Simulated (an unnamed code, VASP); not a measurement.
## Ru2C: VASP beside the unnamed code

```xyz
3
Lattice="2.7147 0.0000 0.0000 -1.3574 2.3510 0.0000 0.0000 0.0000 6.6242" Properties=species:S:1:pos:R:3 pbc="T T T"
Ru    0.0000    0.0000   -0.1680
Ru    0.0000    0.0000    2.9191
C     0.0000    0.0000    4.6877
```

Alike in both runs: functional PBE; k mesh 8 × 8 × 3; occupations gaussian, width 0.2 eV; no spin polarisation.

The unnamed code relaxed the structure, and its values are those at the end. VASP's run is a single point on that final structure, the one shown.

```csv
,VASP,unnamed code
version,VASP 6.6.1,unnamed code
potentials or method,"VASP PAW PBE potentials, release 64 (Ru_pv, C)","scalar-relativistic, plane waves, PAW"
plane-wave cutoff (eV),600,420
valence electrons in the cell,32,36
```

|  | VASP | unnamed code | unnamed code less VASP |
| --- | --- | --- | --- |
| gap on the k mesh at the Fermi level (eV) | none | none | - |
| pressure (GPa) | 0.1 | -0.1 | -0.23 |
| rms of the force components (eV/Å) | 0.044 | 0.000 | -0.0439 |

A gap of «none» marks a metal or a gap that the smearing closes. VASP's potentials hold 32 valence electrons a cell and the unnamed code's 36, so a difference there can come from the potentials and not from the codes.

Cost of the runs:

- unnamed code: 30 s of wall time on 1 thread of an Intel Xeon Platinum 8259CL (Skylake/Cascade Lake), started by `dft run input.yaml --threads 1 --pin off --max-ram 2560MiB --backend cpu --events-out ev --progress --plain --runs-dir out`.

Each time is that of a single run on a shared host, so it is rough. The unnamed code's time covers its whole relaxation, of 9 steps. The unnamed code was a development build.
